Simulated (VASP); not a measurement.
# KI (Fm-3m) in VASP: further runs

KI is run at these levels: PBEsol; tasks: relaxation of cell and atoms.

Everything below comes from runs of VASP 6.6.1. Logs are shortened: lines on timing, memory, paths and dates and some standing lists are left out, and cuts for length are marked.

**1. The cell of the first run**

Symmetry: Fm-3m, No. 225, cubic system. The conventional cell has a = 7.005 Å, b = 7.005 Å, c = 7.005 Å, α = 90.00°, β = 90.00°, γ = 90.00°. Within 4.6 Å of K (site symmetry m-3m) lie 6 I at 3.50 Å. I (site symmetry m-3m) has 6 K at 3.50 Å within 4.6 Å.

**2. Relaxation of cell and atoms, PBEsol, target pressure 2 GPa, at which the enthalpy is minimised**

Contents of INCAR:

```
SYSTEM = KI
PREC     = Accurate       ! precision mode
ENCUT    = 600            ! plane-wave cutoff, eV
EDIFF    = 1E-7           ! SCF threshold, eV
ISMEAR   = 0              ! smearing method
SIGMA    = 0.01           ! smearing width, eV
LREAL    = .False.        ! projectors in reciprocal space
LASPH    = .True.         ! aspherical terms in the spheres
NELM     = 80             ! most SCF steps
ALGO     = Normal         ! electronic algorithm
ISIF     = 3              ! what is computed and relaxed
LWAVE    = .False.        ! write WAVECAR
LCHARG   = .False.        ! write CHGCAR
GGA      = PS             ! functional
IBRION   = 2              ! ionic algorithm
NSW      = 100            ! ionic steps
EDIFFG   = -0.002         ! ionic threshold
PSTRESS  = 20.0
```

Contents of KPOINTS:

```
regular mesh
0
Gamma
  6 6 6
  0 0 0
```

Contents of POSCAR:

```
KI
1.0
    0.0000000000      3.5024818114      3.5024818114
    3.5024818114      0.0000000000      3.5024818114
    3.5024818114      3.5024818114      0.0000000000
K I
1 1
Direct
    0.0000000000      0.0000000000      0.0000000000
    0.5000000000      0.5000000000      0.5000000000
```

Potentials or basis: VASP PAW PBE potentials, release 64 (K_sv, I).

Run with:

```sh
> cat potpaw_PBE.64/K_sv/POTCAR potpaw_PBE.64/I/POTCAR > POTCAR
> mpirun -np 1 vasp_std > vasp.out
```

OUTCAR:

```text
SYSTEM = KI
   PREC = Accurate
   ENCUT = 600
   EDIFF = 1E-7
   ISMEAR = 0
   LREAL = .False.
   LASPH = .True.
   NELM = 80
   ISIF = 3
   GGA = PS
   IBRION = 2
   NSW = 100
   EDIFFG = -0.002
   PSTRESS = 20.0

 ion  position               nearest neighbor table
   1  0.000  0.000  0.000-   2 3.50   2 3.50   2 3.50   2 3.50   2 3.50   2 3.50
   2  0.500  0.500  0.500-   1 3.50   1 3.50   1 3.50   1 3.50   1 3.50   1 3.50

  LATTYP: Found a face centered cubic cell.
 ALAT       =     7.0049636228

  Lattice vectors:

 A1 = (   0.0000000000,   3.5024818114,   3.5024818114)
 A2 = (   3.5024818114,   0.0000000000,   3.5024818114)
 A3 = (   3.5024818114,   3.5024818114,   0.0000000000)

Analysis of symmetry for initial positions (statically):
=====================================================================
 Subroutine PRICEL returns:
 Original cell was already a primitive cell.

 Routine SETGRP: Setting up the symmetry group for a
 face centered cubic supercell.

 Subroutine GETGRP returns: Found 48 space group operations
 (whereof 48 operations were pure point group operations)
 out of a pool of 48 trial point group operations.

The static configuration has the point symmetry O_h .

Analysis of symmetry for dynamics (positions and initial velocities):
=====================================================================
 Subroutine PRICEL returns:
 Original cell was already a primitive cell.

 Routine SETGRP: Setting up the symmetry group for a
 face centered cubic supercell.

 Subroutine GETGRP returns: Found 48 space group operations
 (whereof 48 operations were pure point group operations)
 out of a pool of 48 trial point group operations.

The dynamic configuration has the point symmetry O_h .

 Subroutine INISYM returns: Found 48 space group operations
 (whereof 48 operations are pure point group operations),
 and found     1 'primitive' translations

----------------------------------------------------------------------------------------

                                     Primitive cell

  volume of cell :      85.9325

  direct lattice vectors                    reciprocal lattice vectors
     0.000000000  3.502481811  3.502481811    -0.142755916  0.142755916  0.142755916
     3.502481811  0.000000000  3.502481811     0.142755916 -0.142755916  0.142755916
     3.502481811  3.502481811  0.000000000     0.142755916  0.142755916 -0.142755916

  length of vectors
     4.953257280  4.953257280  4.953257280     0.247260500  0.247260500  0.247260500

  position of ions in fractional coordinates (direct lattice)
     0.000000000  0.000000000  0.000000000
     0.500000000  0.500000000  0.500000000

  ion indices of the primitive-cell ions
   primitive index   ion index
                 1           1
                 2           2

----------------------------------------------------------------------------------------

 KPOINTS: regular mesh

Automatic generation of k-mesh.
 Grid dimensions read from file:
 generate k-points for:    6    6    6

 Generating k-lattice:

  Cartesian coordinates                     Fractional coordinates (reciprocal lattice)
    -0.023792653  0.023792653  0.023792653     0.166666667  0.000000000  0.000000000
     0.023792653 -0.023792653  0.023792653     0.000000000  0.166666667  0.000000000
     0.023792653  0.023792653 -0.023792653     0.000000000  0.000000000  0.166666667

  Length of vectors
     0.041210083  0.041210083  0.041210083

  Shift w.r.t. Gamma in fractional coordinates (k-lattice)
     0.000000000  0.000000000  0.000000000

 Subroutine IBZKPT returns following result:
 ===========================================

 Found     16 irreducible k-points:

 Following reciprocal coordinates:
            Coordinates               Weight
  0.000000  0.000000  0.000000      1.000000
  0.166667  0.000000  0.000000      8.000000
  0.333333  0.000000  0.000000      8.000000
  0.500000  0.000000  0.000000      4.000000
  0.166667  0.166667  0.000000      6.000000
  0.333333  0.166667  0.000000     24.000000
[... 8 lines left out ...]
 -0.333333  0.333333  0.166667     24.000000
 -0.333333  0.500000  0.166667     12.000000
   k-points           NKPTS =     16   k-points in BZ     NKDIM =     16   number of bands    NBANDS=     12
   number of dos      NEDOS =    301   number of ions     NIONS =      2
   total plane-waves  NPLWV =  64000
   dimension x,y,z NGX =    40 NGY =   40 NGZ =   40
   dimension x,y,z NGXF=    80 NGYF=   80 NGZF=   80
   ions per type =               1   1
   NGX,Y,Z   is equivalent  to a cutoff of  13.43, 13.43, 13.43 a.u.
   NGXF,Y,Z  is equivalent  to a cutoff of  26.85, 26.85, 26.85 a.u.
 SYSTEM =  KI
   PREC   = accura    normal or accurate (medium, high low for compatibility)
   ISTART =      0    job   : 0-new  1-cont  2-samecut
   ICHARG =      2    charge: 1-file 2-atom 10-const
   ISPIN  =      1    spin polarized calculation?
   LNONCOLLINEAR =      F non collinear calculations
   LSORBIT =      F    spin-orbit coupling
   LASPH  =      T    aspherical Exc in radial PAW
   ENCUT  =  600.0 eV  44.10 Ry    6.64 a.u.   9.89  9.89  9.89*2*pi/ulx,y,z
   NELM   =     80;   NELMIN=  2; NELMDL= -5     # of ELM steps
   EDIFF  = 0.1E-06   stopping-criterion for ELM
   LREAL  =      F    real-space projection
   EDIFFG = -.2E-02   stopping-criterion for IOM
   NSW    =    100    number of steps for IOM
   IBRION =      2    ionic relax: 0-MD 1-quasi-New 2-CG
   NFREE  =      1    steps in history (QN), initial steepest desc. (CG)
   ISIF   =      3    stress and relaxation
   ISYM   =      2    0-nonsym 1-usesym 2-fastsym
   POTIM  = 0.5000    time-step for ionic-motion
   TEBEG  =    0.0;   TEEND  =   0.0 temperature during run
   PSTRESS=   20.0 pullay stress
   NELECT =      16.0000    total number of electrons
   NUPDOWN=      -1.0000    fix difference up-down
   EMIN   =  10.00;   EMAX   =-10.00  energy-range for DOS
   EFERMI =   0.00;   METHOD = LEGACY
   ISMEAR =     0;   SIGMA  =   0.01  broadening in eV -4-tet -1-fermi 0-gaus
   EFERMI_NEDOS =   21; number of points for ismear=-14 and -15
   IALGO  =     38    algorithm
   IMIX   =      4    mixing-type and parameters
     AMIX     =   0.40;   BMIX     =  1.00
     AMIX_MAG =   1.60;   BMIX_MAG =  1.00
  volume/ion in A,a.u.               =      42.97       289.95
  Fermi-wavevector in a.u.,A,eV,Ry     =   0.934822  1.766557 11.890026  0.873892
  Thomas-Fermi vector in A             =   2.061666
   LORBIT       =      0    0 simple, 1 ext, 2 COOP (PROOUT), +10 PAW based schemes
   GGA     = PS    functional components
   LHFCALC =     F    Hartree Fock is set to
   AEXX    =    0.0000 exact exchange contribution
   IVDW    =     0    specifies the selected vdW correction
   LEPSILON=     F    determine dielectric tensor
   LRPA    =     F    only Hartree local field effects (RPA)
 conjugate gradient relaxation of ions
 non-spin polarized calculation
 Gauss-broadening in eV      SIGMA  =   0.01
  energy-cutoff  :      600.00
  volume of cell :       85.93
 maximum number of plane-waves:      2884
   NGX = 19   NGY = 19   NGZ = 19

--------------------------------------- Ionic step        1  -------------------------------------------

 number of electron      15.9999999 magnetization

 Free energy of the ion-electron system (eV)
  ---------------------------------------------------
  ext. energy  EPLUGINS =         0.00000000
  ---------------------------------------------------
  free energy    TOTEN  =        -5.81591674 eV

  energy without entropy =       -5.81591674  energy(sigma->0) =       -5.81591674

 E-fermi :  -0.3085     XC(G=0):  -7.4474

 val. band max:       -0.3736130561   @ k =   0.0000   0.0000   0.0000
 cond. band min:       3.4959658243   @ k =   0.0000   0.0000   0.0000
 fundamental gap:      3.8695788804
 Fermi energy:        -0.3084644802

 k-point     1 :       0.0000    0.0000    0.0000
  band No.  band energies     occupation
      1     -28.6551      2.00000
      2     -12.2117      2.00000
      3     -12.2117      2.00000
      4     -12.2117      2.00000
      5     -10.9511      2.00000
      6      -0.3736      2.00000
      7      -0.3736      2.00000
      8      -0.3736      2.00000
      9       3.4960      0.00000
     10       6.0399      0.00000
     11       6.0399      0.00000
     12       6.0399      0.00000

 k-point     2 :       0.1667    0.0000    0.0000
  band No.  band energies     occupation
      1     -28.6545      2.00000
      2     -12.2660      2.00000
      3     -12.2124      2.00000
      4     -12.2124      2.00000
      5     -10.8621      2.00000
      6      -0.8260      2.00000
      7      -0.4724      2.00000
      8      -0.4724      2.00000
      9       4.1430      0.00000
     10       5.9518      0.00000
     11       6.3404      0.00000
     12       6.3404      0.00000
[... 313 lines left out ...]
  FREE ENERGIE OF THE ION-ELECTRON SYSTEM (eV)
  ---------------------------------------------------
  free  energy   TOTEN  =        -5.7641823842 eV

  energy  without entropy=       -5.7641823842  energy(sigma->0) =       -5.76418238

  enthalpy is  TOTEN    =        -4.8069632399 eV   P V=        0.9572191443

--------------------------------------- Ionic step        4  -------------------------------------------

 number of electron      15.9999999 magnetization

 Free energy of the ion-electron system (eV)
  ---------------------------------------------------
  ext. energy  EPLUGINS =         0.00000000
  ---------------------------------------------------
  free energy    TOTEN  =        -5.76119562 eV

  energy without entropy =       -5.76119562  energy(sigma->0) =       -5.76119562

 E-fermi :   0.4059     XC(G=0):  -7.9371

 val. band max:        0.3058582806   @ k =   0.0000   0.0000   0.0000
 cond. band min:       4.4574212870   @ k =   0.0000   0.0000   0.0000
 fundamental gap:      4.1515630064
 Fermi energy:         0.4059396273

 k-point     1 :       0.0000    0.0000    0.0000
  band No.  band energies     occupation
      1     -27.8086      2.00000
      2     -11.3850      2.00000
      3     -11.3850      2.00000
      4     -11.3850      2.00000
      5     -10.4839      2.00000
      6       0.3059      2.00000
      7       0.3059      2.00000
      8       0.3059      2.00000
      9       4.4574      0.00000
     10       6.6174      0.00000
     11       6.6174      0.00000
     12       6.6174      0.00000

 k-point     2 :       0.1667    0.0000    0.0000
  band No.  band energies     occupation
      1     -27.8074      2.00000
      2     -11.5040      2.00000
      3     -11.3858      2.00000
      4     -11.3858      2.00000
      5     -10.3151      2.00000
      6      -0.2514      2.00000
      7       0.1713      2.00000
      8       0.1713      2.00000
      9       5.1576      0.00000
     10       6.5869      0.00000
     11       6.9542      0.00000
     12       6.9542      0.00000
[... 230 lines left out ...]
 POSITION                                       TOTAL-FORCE (eV/Angst)
 -----------------------------------------------------------------------------------
     -0.00000      3.36844      3.36844         0.000000     -0.000000      0.000000
      3.36844      3.36844      3.36844         0.000000      0.000000     -0.000000
 -----------------------------------------------------------------------------------
    total drift:                               -0.000000     -0.000000     -0.000000

  FREE ENERGIE OF THE ION-ELECTRON SYSTEM (eV)
  ---------------------------------------------------
  free  energy   TOTEN  =        -5.7611956246 eV

  energy  without entropy=       -5.7611956246  energy(sigma->0) =       -5.76119562

  enthalpy is  TOTEN    =        -4.8070067871 eV   P V=        0.9541888375

 reached required accuracy - stopping structural energy minimisation
```

Wall time 70 s (1 thread of AMD EPYC 7R13 (Zen 3), shared host); peak memory 0.21 GiB.

Results:

```yaml
Free_energy: -5.7612 eV
Relaxed_volume: 38.22 Å³/atom
Relaxed_cell: a = 4.764 Å, b = 4.764 Å, c = 4.764 Å, α = 60.00°, β = 60.00°, γ = 60.00°
Space_group_after_relaxing_to_0.1_Å: Fm-3m (No. 225)
Energy_change_on_relaxing_the_run_minimises_the_enthalpy: +27.4 meV/atom
Ionic_steps: 4
Pressure_after_relaxing: 2.0 GPa
Band_gap_on_the_k_mesh: 4.15 eV
```

Step by step:
```tsv
step	energy change (eV)	largest force (eV/Å)	pressure (GPa)	volume (Å³)
1	0.0000	0.0000	0.06	85.93
2	0.0233	0.0000	1.21	79.61
3	0.0517	0.0000	1.94	76.68
4	0.0547	0.0000	2.01	76.44
```

Final structure:
```
K I
1.0
     0.00000    3.36844    3.36844
     3.36844    0.00000    3.36844
     3.36844    3.36844    0.00000
K I
1 1
Cartesian
  0.0000 3.3684 3.3684
  3.3684 3.3684 3.3684
```

Levels at points of the mesh, in eV from the valence-band top:
| k point | band 4 | band 5 | band 6 | band 7 | band 8 | band 9 | band 10 | band 11 | band 12 |
| --- | --- | --- | --- | --- | --- | --- | --- | --- | --- |
| (0.00, 0.00, 0.00) | -11.69 | -10.79 | 0.00 | 0.00 | 0.00 | 4.15 | 6.31 | 6.31 | 6.31 |
| (0.50, 0.00, 0.00) | -11.69 | -10.22 | -1.72 | -0.49 | -0.49 | 5.50 | 7.95 | 8.34 | 8.34 |
| (0.50, 0.50, 0.00) | -11.73 | -10.57 | -1.26 | -0.46 | -0.46 | 4.53 | 5.99 | 8.18 | 9.13 |

Caveat: the cell is relaxed towards a set pressure, so the run minimises the enthalpy, not the energy; the PAW data sets were made with another functional, which shifts forces and pressure a little; spin-orbit coupling is left out, which moves the levels of the heavy elements.

**3. Relaxation of cell and atoms, PBEsol, target pressure 4 GPa, at which the enthalpy is minimised**

Contents of INCAR:

```
SYSTEM = KI
PREC = Accurate
ENCUT = 600
EDIFF = 1E-7
ISMEAR = 0
SIGMA = 0.01
LREAL = .False.
LASPH = .True.
NELM = 80
ALGO = Normal
ISIF = 3
LWAVE = .False.
LCHARG = .False.
GGA = PS
IBRION = 2
NSW = 100
EDIFFG = -0.002
PSTRESS = 40.0
```

Contents of KPOINTS:

```
Automatic mesh
0
Gamma
  6 6 6
  0 0 0
```

POSCAR is that of step 2.

Potentials or basis: VASP PAW PBE potentials, release 64 (K_sv, I).

Run with:

```sh
> cat potpaw_PBE.64/K_sv/POTCAR potpaw_PBE.64/I/POTCAR > POTCAR
> mpirun -np 1 vasp_std > vasp.out
```

OUTCAR:

```text
SYSTEM = KI
   PREC = Accurate
   ENCUT = 600
   EDIFF = 1E-7
   ISMEAR = 0
   LREAL = .False.
   LASPH = .True.
   NELM = 80
   ISIF = 3
   GGA = PS
   IBRION = 2
   NSW = 100
   EDIFFG = -0.002
   PSTRESS = 40.0

 ion  position               nearest neighbor table
   1  0.000  0.000  0.000-   2 3.50   2 3.50   2 3.50   2 3.50   2 3.50   2 3.50
   2  0.500  0.500  0.500-   1 3.50   1 3.50   1 3.50   1 3.50   1 3.50   1 3.50

  LATTYP: Found a face centered cubic cell.
 ALAT       =     7.0049636228

  Lattice vectors:

 A1 = (   0.0000000000,   3.5024818114,   3.5024818114)
 A2 = (   3.5024818114,   0.0000000000,   3.5024818114)
 A3 = (   3.5024818114,   3.5024818114,   0.0000000000)

Analysis of symmetry for initial positions (statically):
=====================================================================
 Subroutine PRICEL returns:
 Original cell was already a primitive cell.

[... 174 lines left out ...]
      3     -12.2117      2.00000
      4     -12.2117      2.00000
      5     -10.9511      2.00000
      6      -0.3736      2.00000
      7      -0.3736      2.00000
      8      -0.3736      2.00000
      9       3.4960      0.00000
     10       6.0399      0.00000
     11       6.0399      0.00000
     12       6.0399      0.00000
[... 374 lines left out ...]
--------------------------------------- Ionic step        5  -------------------------------------------

 number of electron      16.0000000 magnetization

 Free energy of the ion-electron system (eV)
  ---------------------------------------------------
  ext. energy  EPLUGINS =         0.00000000
  ---------------------------------------------------
  free energy    TOTEN  =        -5.65589987 eV

  energy without entropy =       -5.65589987  energy(sigma->0) =       -5.65589987

 E-fermi :   0.8943     XC(G=0):  -8.2739

 val. band max:        0.8268046630   @ k =   0.0000   0.0000   0.0000
 cond. band min:       5.1412663042   @ k =   0.5000   0.5000   0.0000
 fundamental gap:      4.3144616413
 Fermi energy:         0.8943037032

 k-point     1 :       0.0000    0.0000    0.0000
  band No.  band energies     occupation
      1     -27.2100      2.00000
      2     -10.8018      2.00000
      3     -10.8018      2.00000
      4     -10.8018      2.00000
      5     -10.1350      2.00000
      6       0.8268      2.00000
      7       0.8268      2.00000
      8       0.8268      2.00000
      9       5.1988      0.00000
     10       7.0361      0.00000
     11       7.0361      0.00000
     12       7.0361      0.00000
[... 256 lines left out ...]
  energy  without entropy=       -5.6558998742  energy(sigma->0) =       -5.65589987

  enthalpy is  TOTEN    =        -3.8910726937 eV   P V=        1.7648271806

 reached required accuracy - stopping structural energy minimisation
```

OSZICAR:

```text
N       E                     dE             d eps       ncg     rms          rms(c)
DAV:   1     0.101669949999E+03    0.10167E+03   -0.71303E+03   384   0.127E+03
DAV:   2     0.165901475059E+01   -0.10001E+03   -0.93813E+02   444   0.261E+02
DAV:   3    -0.550898774564E+01   -0.71680E+01   -0.71407E+01   504   0.648E+01
[... 48 lines left out ...]
DAV:   3    -0.565590090370E+01    0.31485E-04   -0.97526E-05   672   0.838E-02    0.270E-02
DAV:   4    -0.565590082298E+01    0.80718E-07   -0.21917E-06   580   0.147E-02    0.974E-03
DAV:   5    -0.565590008069E+01    0.74229E-06   -0.36048E-06   692   0.113E-02    0.238E-03
DAV:   6    -0.565589994351E+01    0.13718E-06   -0.25645E-08   292   0.160E-03    0.999E-04
DAV:   7    -0.565589987424E+01    0.69268E-07   -0.65842E-09   228   0.869E-04
   5 F= -.38910727E+01 E0= -.38910727E+01  d E =-.961748E-05
```

Wall time 81 s (1 thread of AMD EPYC 7R13 (Zen 3), shared host); peak memory 0.21 GiB.

What came out:

| Item | Value |
| --- | --- |
| Free energy | -5.6559 eV |
| Relaxed volume | 35.34 Å³/atom |
| Relaxed cell | a = 4.641 Å, b = 4.641 Å, c = 4.641 Å, α = 60.00°, β = 60.00°, γ = 60.00° |
| Space group after relaxing (to 0.1 Å) | Fm-3m (No. 225) |
| Energy change on relaxing (the run minimises the enthalpy) | +80.0 meV/atom |
| Ionic steps | 5 |
| Pressure after relaxing | 4.0 GPa |
| Band gap on the k mesh | 4.31 eV (least direct gap 4.37 eV) |

Step by step:
```tsv
step	energy change (eV)	largest force (eV/Å)	pressure (GPa)	volume (Å³)
1	0.0000	0.0000	0.06	85.93
2	0.1008	0.0000	2.95	73.44
3	0.1552	0.0000	3.92	70.88
4	0.1622	0.0000	4.04	70.60
5	0.1600	0.0000	4.00	70.69
```

Final structure:
```
CELL_PARAMETERS angstrom
0.00000 3.28177 3.28177
3.28177 0.00000 3.28177
3.28177 3.28177 0.00000
ATOMIC_POSITIONS crystal
K 0.00000 0.00000 0.00000
I 0.50000 0.50000 0.50000
```

Caveat: the cell is relaxed towards a set pressure, so the run minimises the enthalpy, not the energy; the volume moved by over 15 % at a fixed basis, so the end points are rough; the PAW data sets were made with another functional, which shifts forces and pressure a little; spin-orbit coupling is left out, which moves the levels of the heavy elements. A k mesh can miss the band edges.

[end of part 1 of 2]
